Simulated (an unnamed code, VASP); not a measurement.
# One calculation of MnAl2, two programs

```
Mn Al
1.0
     0.00000    2.92691    2.92691
     2.92691    0.00000    2.92691
     2.92691    2.92691    0.00000
Mn Al
1 2
Direct
  0.00000 0.00000 0.00000
  0.25000 0.25000 0.25000
  0.75000 0.75000 0.75000
```

Alike in both runs: task single point; functional PBE; k mesh 8 × 8 × 8; occupations gaussian, width 0.0215 eV; no spin polarisation.

|  | VASP | unnamed code |
| --- | --- | --- |
| version | VASP 6.6.1 | unnamed code |
| potentials or method | VASP PAW PBE potentials, release 64 (Mn_pv, Al) | PAW plane waves |
| plane-wave cutoff (eV) | 500 | 420 |
| valence electrons in the cell | 19 | 21 |

|  | VASP | unnamed code | unnamed code less VASP |
| --- | --- | --- | --- |
| pressure (GPa) | -4.7 | -4.5 | +0.14 |

VASP's potentials hold 19 valence electrons a cell and the unnamed code's 21, so a difference there can come from the potentials and not from the codes.

Time and hardware:

- unnamed code: 27 s of wall time on 1 thread of an Arm Neoverse V2, started by `dft run input.yaml --threads 1 --pin off --max-ram 2560MiB --backend cpu --events-out ev --progress --plain --runs-dir out`.

Each time is that of a single run on a shared host, so it is rough. A time includes anything else that the run computed. The unnamed code was a development build. These times show the scale of the cost.
